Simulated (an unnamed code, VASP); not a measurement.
## ZrC in VASP and in the unnamed code

Contents of INCAR:

```
SYSTEM = ZrC
ALGO     = Normal         ! electronic algorithm
EDIFF    = 1E-6           ! SCF threshold, eV
ENCUT    = 520            ! plane-wave cutoff, eV
GGA      = PE             ! functional
ISIF     = 2              ! what is computed and relaxed
ISMEAR   = 0              ! smearing method
LASPH    = .TRUE.         ! aspherical terms in the spheres
LCHARG   = .TRUE.         ! write CHGCAR
LELF     = .TRUE.         ! ELF
LREAL    = .FALSE.        ! projectors in reciprocal space
LVHAR    = .TRUE.       
LWAVE    = .FALSE.        ! write WAVECAR
NBANDS   = 15             ! bands
NELM     = 80             ! most SCF steps
PREC     = Accurate       ! precision mode
SIGMA    = 0.15           ! smearing width, eV
```

The input KPOINTS:

```
k-points
0
G
  18 18 18
  0 0 0
```

POSCAR

```
ZrC
1.0
    0.0000000000      2.3502100000      2.3502100000
    2.3502100000      0.0000000000      2.3502100000
    2.3502100000      2.3502100000      0.0000000000
Zr C
1 1
Direct
    0.5000000000      0.5000000000      0.5000000000
    0.0186153578      0.0186153578     -0.0186153578
```

Input for the unnamed code:

```yaml
crystal:
  lattice:
    - [0.0, 2.35021, 2.35021]
    - [2.35021, 0.0, 2.35021]
    - [2.35021, 2.35021, 0.0]
  atoms:
    - { symbol: Zr, position: [0.5, 0.5, 0.5] }
    - { symbol: C, position: [0.0186153578, 0.0186153578, -0.0186153578] }
basis:
  ecutwfc: 420
kpoints:
  mp_grid: { grid: [18, 18, 18] }
hamiltonian:
  xc: pbe
scf:
  occupations: { method: gaussian, width: 0.15 }
output:
  forces: true
  stress: true
  eigenvalues: true
```

Change from the starting cell: all C atoms moved +0.087 Å, as atom 2 along Cartesian [0 0 1].

Alike in both runs: task single point; functional PBE; k mesh 18 × 18 × 18; occupations gaussian, width 0.15 eV; no spin polarisation.

|  | VASP | unnamed code |
| --- | --- | --- |
| version | VASP 6.6.1 | unnamed code |
| potentials or method | VASP PAW PBE potentials, release 64 (Zr_sv, C) | scalar-relativistic, plane waves, PAW |
| plane-wave cutoff (eV) | 520 | 420 |
| valence electrons in the cell | 16 | 16 |

```tsv
	VASP	unnamed code	unnamed code less VASP
gap on the k mesh at the Fermi level (eV)	none	none	-
pressure (GPa)	2.0	1.8	-0.25
traceless stress, the component that is largest in VASP (GPa)	1.34	1.34	-0.003
rms of the force components (eV/Å)	0.346	0.345	-0.0012
```

Atom by atom the forces differ by 0.001 eV/Å (rms over components). A gap of «none» marks a metal or a gap that the smearing closes.

Time and hardware:

- unnamed code: 11 s of wall time on 1 thread of an Arm Neoverse V2, started by `dft run input.yaml --threads 1 --pin off --max-ram 2560MiB --backend cpu --events-out ev --progress --plain --runs-dir out`.

Each run was timed once on a shared host, so it is rough. A time includes anything else that the run computed. The unnamed code was a development build.
